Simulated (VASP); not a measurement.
A run of VASP 6.6.1 is set up as follows.

File INCAR:

```
SYSTEM = Al32Cu
PREC = Accurate
ENCUT = 520
EDIFF = 1E-6
ISMEAR = 0
SIGMA = 0.15
LREAL = Auto
LASPH = .TRUE.
NELM = 60
ALGO = Normal
ISIF = 2
LWAVE = .FALSE.
LCHARG = .FALSE.
GGA = PE
IVDW = 12
NBANDS = 76
```

KPOINTS

```
Automatic mesh
0
G
  3 3 3
  0 0 0
```

Contents of POSCAR:

```
Al32Cu
1.0
    8.1000000000      0.0000000000      0.0000000000
    0.0000000000      8.1000000000      0.0000000000
    0.0000000000      0.0000000000      8.1000000000
Al Cu
32 1
Direct
    0.5032080247     -0.0102180247      0.0274448148
    0.7523029630      0.2471900000      0.0012690123
    0.7573332099     -0.0010825926      0.2496388889
    0.0032907407      0.0017933333      0.0054043210
    0.2504891358      0.2436709877      0.0142788889
    0.4888169136      0.4962681481     -0.0109883951
    0.7438007407      0.7426817284      0.0054048148
    0.2461901235      0.0089208642      0.2496500000
    0.5045327160      0.2565334568      0.2498437037
    0.7495313580      0.4946296296      0.2497309877
    0.5032282716     -0.0105033333      0.4718835802
    0.7524793827      0.2473361728      0.4980159259
    0.7965749383      0.0058585185      0.7498995062
   -0.0015414815      0.5022997531      0.0021176543
    0.2470416049      0.7602082716      0.0282860494
   -0.0044707407      0.2528027160      0.2498781481
    0.2451570370      0.4943050617      0.2499822222
    0.5031592593      0.7309423457      0.2495779012
    0.0033159259      0.0018029630      0.4940203704
    0.2508174074      0.2436624691      0.4861356790
    0.4889103704      0.4964001235      0.5108044444
    0.7439533333      0.7428514815      0.4942372840
    0.2351346914     -0.0197656790      0.7499091358
    0.5323053086      0.1598064198      0.7491753086
    0.7345090123      0.4818940741      0.7499643210
   -0.0089277778      0.7496218519      0.2496872840
   -0.0015919753      0.5024570370      0.4975280247
    0.2470935802      0.7602937037      0.4707435802
    0.0181846914      0.2680914815      0.7499264198
    0.2400319753      0.6106732099      0.7491929630
    0.5230858025      0.7817455556      0.7498814815
   -0.0405143210      0.7381839506      0.7499650617
    0.3287201235      0.3482275309      0.7506816049
```

Potentials or basis: VASP PAW PBE potentials, release 64 (Al, Cu).

Command:

```console
$ cat potpaw_PBE.64/Al/POTCAR potpaw_PBE.64/Cu/POTCAR > POTCAR
$ mpirun -np 1 vasp_std > vasp.out
```

(1) What does it give for the dispersion energy per atom?

(2) Predict the largest force.

(3) Estimate the band gap on the k mesh.

(4) Estimate the pressure.

Results:

(1) -0.347 eV.

(2) 0.405 eV/Å.

(3) zero (an odd number of electrons rules out a gap without spin polarisation).

(4) 0.2 GPa.

Time and hardware: the PBE+D3(BJ) single point behind this (33 atoms in its input) took 9.2 min of wall time on one MPI rank of AMD EPYC 9R45 (Zen 5). The host was shared with other jobs, which can slow a run.
